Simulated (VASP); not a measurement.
# Si12C13 in VASP: single point with PBEsol

Aim: the single point of Si12C13 with PBEsol.

Everything below comes from runs of VASP 6.6.1. Logs are shortened: lines on timing, memory, paths and dates and some standing lists are left out, and cuts for length are marked.

## Step 1: The cell of the first run

The cell holds a slab with vacuum, 50 atoms: a = 15.427 Å, b = 15.427 Å, c = 15.000 Å, α = 90.00°, β = 90.00°, γ = 120.00°.

## Step 2: Single point, PBEsol

INCAR reads:

```
SYSTEM = Si12C13
  PREC = Accurate
  ENCUT = 520
  EDIFF = 1E-6
  ISMEAR = -1
  SIGMA = 0.05
  LREAL = Auto
  LASPH = .True.
  NELM = 120
  ALGO = Normal
  ISIF = 2
  LWAVE = .False.
  LCHARG = .True.
  GGA = PS
  LELF = .True.
  LVHAR = .True.
  NBANDS = 131
  GGA_COMPAT = .False.
  NELMDL = -8
```

KPOINTS reads:

```
regular mesh
0
Gamma
  1 1 1
  0 0 0
```

POSCAR reads:

```
Si12C13
1.0
   15.4268400000      0.0000000000      0.0000000000
   -7.7134200000     13.3600350000      0.0000000000
    0.0000000000      0.0000000000     15.0000000000
Si C
24 26
Direct
    0.0682710000      0.1356360000      0.4999020000
    0.0682040000      0.3340920000      0.4998820000
    0.0682730000      0.5326180000      0.4999350000
    0.0661440000      0.7327130000      0.4999260000
    0.0661490000      0.9334160000      0.4999170000
    0.2666070000      0.1336380000      0.4999490000
    0.2739620000      0.3400590000      0.4999050000
    0.2739650000      0.5338930000      0.4999180000
    0.2666040000      0.7329550000      0.4999370000
    0.2668430000      0.9334120000      0.4999400000
    0.4669380000      0.1356360000      0.4999490000
    0.4656730000      0.3400610000      0.4999290000
    0.4656720000      0.7255950000      0.4999200000
    0.4669410000      0.9312830000      0.4999180000
    0.6662180000      0.1331010000      0.4998920000
    0.6654620000      0.3340930000      0.4999070000
    0.6595020000      0.5338970000      0.4998710000
    0.6595010000      0.7255980000      0.4998730000
    0.6654670000      0.9313550000      0.4998980000
    0.8664560000      0.1331050000      0.4998780000
    0.8664550000      0.3333390000      0.4998940000
    0.8639160000      0.5326180000      0.4998980000
    0.8659280000      0.7329580000      0.4998660000
    0.8639220000      0.9312880000      0.4998990000
    0.4663800000      0.5331790000      0.4998950000
    0.1332590000      0.0670670000      0.4999240000
    0.1382420000      0.2707560000      0.4998860000
    0.1382420000      0.4674670000      0.4999220000
    0.1332570000      0.6661750000      0.4999510000
    0.1330440000      0.8665110000      0.4999310000
    0.3333800000      0.0670640000      0.4999690000
    0.3333100000      0.2670450000      0.4999490000
    0.3544040000      0.4771950000      0.4998960000
    0.3333090000      0.6662550000      0.4999400000
    0.3333840000      0.8663010000      0.4999110000
    0.5325650000      0.0662740000      0.4999220000
    0.5320880000      0.2707560000      0.4999380000
    0.5223680000      0.4771970000      0.4998980000
    0.5223680000      0.6451560000      0.4998990000
    0.5320930000      0.8613160000      0.4999220000
    0.7325490000      0.0655250000      0.4998770000
    0.7325480000      0.2670090000      0.4998920000
    0.7287930000      0.4674660000      0.4999040000
    0.7325240000      0.6662580000      0.4998210000
    0.7288020000      0.8613170000      0.4999040000
    0.9332810000      0.0662770000      0.4998950000
    0.9340350000      0.2670130000      0.4998760000
    0.9332810000      0.4669930000      0.4999110000
    0.9324910000      0.6661750000      0.4998890000
    0.9324970000      0.8663040000      0.4998970000
```

Potentials or basis: VASP PAW PBE potentials, release 64 (Si, C).

Started as:

```
$ cat potpaw_PBE.64/Si/POTCAR potpaw_PBE.64/C/POTCAR > POTCAR
$ mpirun -np 1 vasp_gam > vasp.out
```

OUTCAR:

```text
SYSTEM = Si12C13
   PREC = Accurate
   ENCUT = 520
   EDIFF = 1E-6
   ISMEAR = -1
   LREAL = Auto
   LASPH = .True.
   NELM = 120
   ISIF = 2
   GGA = PS
   NELMDL = -8

 ion  position               nearest neighbor table
   1  0.068  0.136  0.500-  26 1.78  46 1.80  27 1.81   2 3.06   6 3.08  20 3.09   5 3.10
   2  0.068  0.334  0.500-  27 1.78  28 1.78  47 1.79   1 3.06   3 3.06  20 3.11  21 3.11   7 3.13
                             8 3.13
   3  0.068  0.533  0.500-  29 1.78  48 1.80  28 1.81   2 3.06   9 3.08  21 3.09   4 3.10
   4  0.066  0.733  0.500-  29 1.79  49 1.79  30 1.79  23 3.09   9 3.09  10 3.10   5 3.10   3 3.10
                            22 3.10
   5  0.066  0.933  0.500-  26 1.79  50 1.79  30 1.79  23 3.09   6 3.09  10 3.10   4 3.10   1 3.10
                            24 3.10
   6  0.267  0.134  0.500-  31 1.78  26 1.78  32 1.78  11 3.08   1 3.08   5 3.09  10 3.09   7 3.13
                            12 3.13
   7  0.274  0.340  0.500-  32 1.77  27 1.81  33 1.84  12 2.96   8 2.99   2 3.13   6 3.13
   8  0.274  0.534  0.500-  34 1.77  28 1.81  33 1.84  13 2.96   7 2.99   9 3.13   2 3.13
   9  0.267  0.733  0.500-  35 1.78  29 1.78  34 1.78  14 3.08   3 3.08  10 3.09   4 3.09   8 3.13
                            13 3.13
  10  0.267  0.933  0.500-  35 1.79  31 1.79  30 1.79   9 3.09   6 3.09   5 3.10   4 3.10  11 3.10
                            14 3.10
  11  0.467  0.136  0.500-  31 1.78  36 1.80  37 1.81  16 3.06   6 3.08  15 3.09  10 3.10
  12  0.466  0.340  0.500-  32 1.77  37 1.81  38 1.84   7 2.96  17 2.99  16 3.13   6 3.13
  13  0.466  0.726  0.500-  34 1.77  40 1.81  39 1.84   8 2.96  18 2.99  19 3.13   9 3.13
  14  0.467  0.931  0.500-  35 1.78  36 1.80  40 1.81  19 3.06   9 3.08  15 3.09  10 3.10
  15  0.666  0.133  0.500-  36 1.79  41 1.79  42 1.79  20 3.09  21 3.09  11 3.09  14 3.09  16 3.11
                            19 3.11
[... 38 lines left out ...]
  49  0.932  0.666  0.500-  23 1.78  22 1.78   4 1.79
  50  0.932  0.866  0.500-  23 1.78  24 1.78   5 1.79

  LATTYP: Found a hexagonal cell.
 ALAT       =    15.4268400000
 C/A-ratio  =     0.9723313394

  Lattice vectors:

 A1 = (  15.4268400000,   0.0000000000,   0.0000000000)
 A2 = (  -7.7134200000,  13.3600350000,   0.0000000000)
 A3 = (   0.0000000000,   0.0000000000,  15.0000000000)

Analysis of symmetry for initial positions (statically):
=====================================================================
 Subroutine PRICEL returns:
 Original cell was already a primitive cell.

 Routine SETGRP: Setting up the symmetry group for a
 hexagonal supercell.

 Subroutine GETGRP returns: Found  1 space group operations
 (whereof  1 operations were pure point group operations)
 out of a pool of 24 trial point group operations.

The static configuration has the point symmetry C_1 .

Analysis of symmetry for dynamics (positions and initial velocities):
=====================================================================
 Subroutine PRICEL returns:
 Original cell was already a primitive cell.

 Routine SETGRP: Setting up the symmetry group for a
 hexagonal supercell.

 Subroutine GETGRP returns: Found  1 space group operations
 (whereof  1 operations were pure point group operations)
 out of a pool of 24 trial point group operations.

The dynamic configuration has the point symmetry C_1 .

 Subroutine INISYM returns: Found  1 space group operations
 (whereof  1 operations are pure point group operations),
 and found     1 'primitive' translations

----------------------------------------------------------------------------------------

                                     Primitive cell

  volume of cell :    3091.5468

  direct lattice vectors                    reciprocal lattice vectors
    15.426840000  0.000000000  0.000000000     0.064822089  0.037425052  0.000000000
    -7.713420000 13.360035000  0.000000000     0.000000000  0.074850103  0.000000000
     0.000000000  0.000000000 15.000000000     0.000000000  0.000000000  0.066666667

  length of vectors
    15.426840000 15.426839705 15.000000000     0.074850102  0.074850103  0.066666667

  position of ions in fractional coordinates (direct lattice)
     0.068271000  0.135636000  0.499902000
     0.068204000  0.334092000  0.499882000
     0.068273000  0.532618000  0.499935000
     0.066144000  0.732713000  0.499926000
     0.066149000  0.933416000  0.499917000
     0.266607000  0.133638000  0.499949000
[... 42 lines left out ...]
     0.932491000  0.666175000  0.499889000
     0.932497000  0.866304000  0.499897000

  ion indices of the primitive-cell ions
   primitive index   ion index
                 1           1
                 2           2
                 3           3
                 4           4
                 5           5
                 6           6
[... 42 lines left out ...]
                49          49
                50          50

----------------------------------------------------------------------------------------

 KPOINTS: regular mesh

Automatic generation of k-mesh.
 Grid dimensions read from file:
 generate k-points for:    1    1    1

 Generating k-lattice:

  Cartesian coordinates                     Fractional coordinates (reciprocal lattice)
     0.064822089  0.037425052  0.000000000     1.000000000  0.000000000  0.000000000
     0.000000000  0.074850103  0.000000000     0.000000000  1.000000000  0.000000000
     0.000000000  0.000000000  0.066666667     0.000000000  0.000000000  1.000000000

  Length of vectors
     0.074850102  0.074850103  0.066666667

  Shift w.r.t. Gamma in fractional coordinates (k-lattice)
     0.000000000  0.000000000  0.000000000

 Subroutine IBZKPT returns following result:
 ===========================================

 Found      1 irreducible k-points:

 Following reciprocal coordinates:
            Coordinates               Weight
  0.000000  0.000000  0.000000      1.000000
   k-points           NKPTS =      1   k-points in BZ     NKDIM =      1   number of bands    NBANDS=    131
   number of dos      NEDOS =    301   number of ions     NIONS =     50
   total plane-waves  NPLWV = ******
   dimension x,y,z NGX =   120 NGY =  120 NGZ =  112
   dimension x,y,z NGXF=   240 NGYF=  240 NGZF=  224
   ions per type =              24  26
   NGX,Y,Z   is equivalent  to a cutoff of  12.93, 12.93, 12.41 a.u.
   NGXF,Y,Z  is equivalent  to a cutoff of  25.86, 25.86, 24.83 a.u.
 SYSTEM =  Si12C13
   PREC   = accura    normal or accurate (medium, high low for compatibility)
   ISTART =      0    job   : 0-new  1-cont  2-samecut
   ICHARG =      2    charge: 1-file 2-atom 10-const
   ISPIN  =      1    spin polarized calculation?
   LNONCOLLINEAR =      F non collinear calculations
   LSORBIT =      F    spin-orbit coupling
   LASPH  =      T    aspherical Exc in radial PAW
   ENCUT  =  520.0 eV  38.22 Ry    6.18 a.u.  28.68 28.68 27.89*2*pi/ulx,y,z
   NELM   =    120;   NELMIN=  2; NELMDL= -8     # of ELM steps
   EDIFF  = 0.1E-05   stopping-criterion for ELM
   LREAL  =      T    real-space projection
   EDIFFG = 0.1E-04   stopping-criterion for IOM
   NSW    =      0    number of steps for IOM
   IBRION =     -1    ionic relax: 0-MD 1-quasi-New 2-CG
   NFREE  =      0    steps in history (QN), initial steepest desc. (CG)
   ISIF   =      2    stress and relaxation
   ISYM   =      2    0-nonsym 1-usesym 2-fastsym
   POTIM  = 0.5000    time-step for ionic-motion
   TEBEG  =    0.0;   TEEND  =   0.0 temperature during run
   PSTRESS=    0.0 pullay stress
   NELECT =     200.0000    total number of electrons
   NUPDOWN=      -1.0000    fix difference up-down
   EMIN   =  10.00;   EMAX   =-10.00  energy-range for DOS
   EFERMI =   0.00;   METHOD = LEGACY
   ISMEAR =    -1;   SIGMA  =   0.05  broadening in eV -4-tet -1-fermi 0-gaus
   EFERMI_NEDOS =   21; number of points for ismear=-14 and -15
   IALGO  =     38    algorithm
   IMIX   =      4    mixing-type and parameters
     AMIX     =   0.40;   BMIX     =  1.00
     AMIX_MAG =   1.60;   BMIX_MAG =  1.00
  volume/ion in A,a.u.               =      61.83       417.26
  Fermi-wavevector in a.u.,A,eV,Ry     =   0.657193  1.241915  5.876391  0.431903
  Thomas-Fermi vector in A             =   1.728623
   LORBIT       =      0    0 simple, 1 ext, 2 COOP (PROOUT), +10 PAW based schemes
   GGA     = PS    functional components
   LHFCALC =     F    Hartree Fock is set to
   AEXX    =    0.0000 exact exchange contribution
   IVDW    =     0    specifies the selected vdW correction
   LEPSILON=     F    determine dielectric tensor
   LRPA    =     F    only Hartree local field effects (RPA)
 non-spin polarized calculation
  energy-cutoff  :      520.00
  volume of cell :     3091.55
 maximum number of plane-waves:     41542
 NGX is ok and might be reduce to   120
   NGX = 57   NGY = 57   NGZ = 55

 number of electron     200.0000010 magnetization

 Free energy of the ion-electron system (eV)
  ---------------------------------------------------
  ext. energy  EPLUGINS =         0.00000000
  ---------------------------------------------------
  free energy    TOTEN  =      -369.25932747 eV

  energy without entropy =     -369.25932747  energy(sigma->0) =     -369.25932747

 E-fermi :  -1.9844     XC(G=0):  -2.8774

 val. band max:       -3.1362029510   @ k =   0.0000   0.0000   0.0000
 cond. band min:      -0.8831219240   @ k =   0.0000   0.0000   0.0000
 fundamental gap:      2.2530810270
 Fermi energy:        -1.9843887451

 k-point     1 :       0.0000    0.0000    0.0000
  band No.  band energies     occupation
      1     -17.7649      2.00000
      2     -16.4702      2.00000
      3     -15.9464      2.00000
      4     -15.9464      2.00000
      5     -15.9464      2.00000
      6     -15.9032      2.00000
[... 104 lines left out ...]
    111       0.4371      0.00000
    112       0.4579      0.00000
 [bands above 112 left out]

------------------------ aborting loop because EDIFF is reached ----------------------------------------

  FORCE on cell =-STRESS in cart. coord.  units (eV):
  Direction    XX          YY          ZZ          XY          YZ          ZX
  --------------------------------------------------------------------------------------
  -------------------------------------------------------------------------------------
  Total      -21.8491373    -21.8584158     -0.2039636      0.0110521     -0.0009037      0.0000127
  in kB      -11.3231966    -11.3280051     -0.1057030      0.0057277     -0.0004683      0.0000066
  external PRESSURE =      -7.5856349 kB  Pullay stress =       0.0000000 kB

 VOLUME and BASIS-vectors are now :
 -----------------------------------------------------------------------------
  energy-cutoff  :      520.00
  volume of cell :     3091.55
      direct lattice vectors                 reciprocal lattice vectors
    15.426840000  0.000000000  0.000000000     0.064822089  0.037425052  0.000000000
    -7.713420000 13.360035000  0.000000000     0.000000000  0.074850103  0.000000000
     0.000000000  0.000000000 15.000000000     0.000000000  0.000000000  0.066666667

 POSITION                                       TOTAL-FORCE (eV/Angst)
 -----------------------------------------------------------------------------------
      0.00699      1.81210      7.49853        -0.000396     -0.002814     -0.000528
     -1.52482      4.46348      7.49823        -0.007217     -0.003927      0.000589
     -3.05507      7.11580      7.49903        -0.003699      0.000579     -0.000964
     -4.63133      9.78907      7.49889         0.001802      0.005412     -0.000089
     -6.17936     12.47047      7.49876         0.006068     -0.001614      0.000436
      3.08210      1.78541      7.49924         0.001760     -0.000299      0.000184
[... 42 lines left out ...]
      9.24690      8.90012      7.49834        -0.000304      0.004797      0.000589
      7.70332     11.57385      7.49845         0.001693     -0.001763      0.001175
 -----------------------------------------------------------------------------------
    total drift:                                0.028556      0.029409      0.015035

  FREE ENERGIE OF THE ION-ELECTRON SYSTEM (eV)
  ---------------------------------------------------
  free  energy   TOTEN  =      -369.2593274723 eV

  energy  without entropy=     -369.2593274711  energy(sigma->0) =     -369.25932747
```

Wall time 26 min (1 thread of Oxide Virtual Turin-like, shared host); peak memory 2.2 GiB.

What came out:

```
Free energy            : -369.2593 eV
Largest force          : 0.026 eV/Å
Band gap on the k mesh : 2.25 eV
```

Forces in eV/Å, atoms in the order of the input:
```
Si   0.000 -0.003 -0.001
Si  -0.007 -0.004  0.001
Si  -0.004  0.001 -0.001
Si   0.002  0.005  0.000
Si   0.006 -0.002  0.000
Si   0.002  0.000  0.000
Si  -0.004  0.006  0.000
Si   0.003 -0.008  0.000
Si   0.001  0.002  0.000
Si  -0.002 -0.001  0.000
Si   0.001 -0.003 -0.001
Si   0.004  0.006  0.000
Si   0.007  0.000  0.000
Si  -0.002  0.003  0.000
Si   0.005  0.003  0.001
Si   0.007 -0.004  0.000
Si  -0.002 -0.008  0.001
Si  -0.006  0.001  0.001
Si   0.000  0.008  0.000
Si  -0.001  0.003  0.001
Si   0.002 -0.001  0.000
Si   0.000 -0.002  0.000
Si   0.002  0.001  0.000
Si  -0.001  0.000 -0.001
C   -0.007 -0.002 -0.002
C    0.004 -0.003  0.001
C   -0.002  0.006 -0.001
C    0.005 -0.005 -0.002
C    0.000  0.004  0.000
C   -0.006 -0.003 -0.002
C   -0.004  0.001 -0.001
C    0.000 -0.011  0.000
C   -0.022 -0.013  0.001
C   -0.008  0.006  0.000
C   -0.005 -0.002  0.001
C    0.000  0.000  0.001
C    0.003  0.006 -0.001
C    0.020 -0.016 -0.001
C   -0.003  0.025 -0.001
C    0.008 -0.001 -0.001
C    0.001 -0.003  0.001
C   -0.003  0.002  0.000
C   -0.001 -0.003  0.002
C    0.010  0.005  0.003
C   -0.004  0.000  0.002
C    0.002 -0.001 -0.001
C   -0.001 -0.002  0.000
C   -0.002  0.003 -0.001
C    0.000  0.005  0.001
C    0.002 -0.002  0.001
```

Levels at points of the mesh, in eV from the valence-band top:
```csv
k point,band 97,band 98,band 99,band 100,band 101,band 102,band 103,band 104
"(0.00, 0.00, 0.00)",-0.09,-0.09,0.00,0.00,2.25,2.76,2.76,2.84
```

Caveat: the k points lie up to 0.47 Å⁻¹ apart; there is no dipole correction, which matters where the two faces differ; the PAW data sets were made with another functional, which shifts forces and pressure a little.
